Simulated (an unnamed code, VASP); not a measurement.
## KCl: VASP beside the unnamed code

Contents of POSCAR:

```
KCl
1.0
    0.0000000000      3.1448471320      3.1448471320
    3.1448471320      0.0000000000      3.1448471320
    3.1448471320      3.1448471320      0.0000000000
K Cl
1 1
Direct
    0.0000000000      0.0000000000      0.0000000000
    0.5000000000      0.5000000000      0.5000000000
```

The input INCAR.step1:

```
SYSTEM = KCl
ALGO     = Normal         ! electronic algorithm
EDIFF    = 1E-5           ! SCF threshold, eV
ENCUT    = 520            ! plane-wave cutoff, eV
GGA      = PE             ! functional
ISIF     = 2              ! what is computed and relaxed
ISMEAR   = 0              ! smearing method
LASPH    = .True.         ! aspherical terms in the spheres
LCHARG   = .False.        ! write CHGCAR
LREAL    = .False.        ! projectors in reciprocal space
LWAVE    = .True.         ! write WAVECAR
NBANDS   = 15             ! bands
NELM     = 100            ! most SCF steps
PREC     = Accurate       ! precision mode
SIGMA    = 0.01           ! smearing width, eV
```

INCAR.step2

```
SYSTEM = KCl
ALGO     = Normal         ! electronic algorithm
EDIFF    = 1E-6           ! SCF threshold, eV
ENCUT    = 520            ! plane-wave cutoff, eV
GGA      = PE             ! functional
HFSCREEN = 0.2079         ! screening, 1/A
ISIF     = 2              ! what is computed and relaxed
ISMEAR   = 0              ! smearing method
ISTART   = 1            
LASPH    = .True.         ! aspherical terms in the spheres
LCHARG   = .False.        ! write CHGCAR
LHFCALC  = .True.         ! exact exchange
LREAL    = .False.        ! projectors in reciprocal space
LWAVE    = .False.        ! write WAVECAR
NBANDS   = 15             ! bands
NELM     = 100            ! most SCF steps
PREC     = Accurate       ! precision mode
PRECFOCK = Normal       
SIGMA    = 0.01           ! smearing width, eV
```

Contents of KPOINTS:

```
k-points
0
Gamma
  4 4 4
  0 0 0
```

Input for the unnamed code:

```yaml
crystal:
  lattice:
    - [0.0, 3.144847132, 3.144847132]
    - [3.144847132, 0.0, 3.144847132]
    - [3.144847132, 3.144847132, 0.0]
  atoms:
    - { symbol: K, position: [0.0, 0.0, 0.0] }
    - { symbol: Cl, position: [0.5, 0.5, 0.5] }
kpoints:
  mp_grid: { grid: [4, 4, 4] }
hamiltonian:
  xc: hse06
scf:
  occupations: { method: fixed }
  n_extra_bands: 4
  max_iter: 84
output:
  forces: true
  stress: true
  eigenvalues: true
basis:
  ecutrho_ratio: 8
```

Alike in both runs: task single point; functional HSE06; k mesh 4 × 4 × 4; no spin polarisation.

```csv
,VASP,unnamed code
version,VASP 6.6.1,unnamed code
potentials or method,"VASP PAW PBE potentials, release 64 (K_sv, Cl)",plane waves
plane-wave cutoff (eV),520,420
occupations,"gaussian, width 0.01 eV",fixed
valence electrons in the cell,16,16
```

The unnamed code gave:

| Property | Result |
| --- | --- |
| gap on the k mesh at the Fermi level (eV) | 6.51 |
| pressure (GPa) | 0.5 |

Q: Estimate VASP's values.

A: gap on the k mesh at the Fermi level (eV): 6.50; pressure (GPa): 0.5.

The unnamed code's warnings: stress exchange threshold loose, stress scf threshold loose.

The k mesh is coarse, so the values compare programs but aren't converged.

Time and hardware:

|  | VASP | unnamed code |
| --- | --- | --- |
| wall time | not given | 8.5 s |
| run on | 1 core | 4 threads |
| processor | AMD EPYC 7571 | Arm Neoverse N1 |
| launch command | `mpirun -np 1 vasp_std > vasp.out` | `dft run input.yaml --threads 4 --pin off --max-ram 3686MiB --backend cpu --events-out ev --progress --plain --runs-dir out` |

Each time is that of a single run on a host shared with other jobs, which can slow it. A run may also have computed things that aren't shown. The unnamed code was a development build. These times show the scale of the cost.
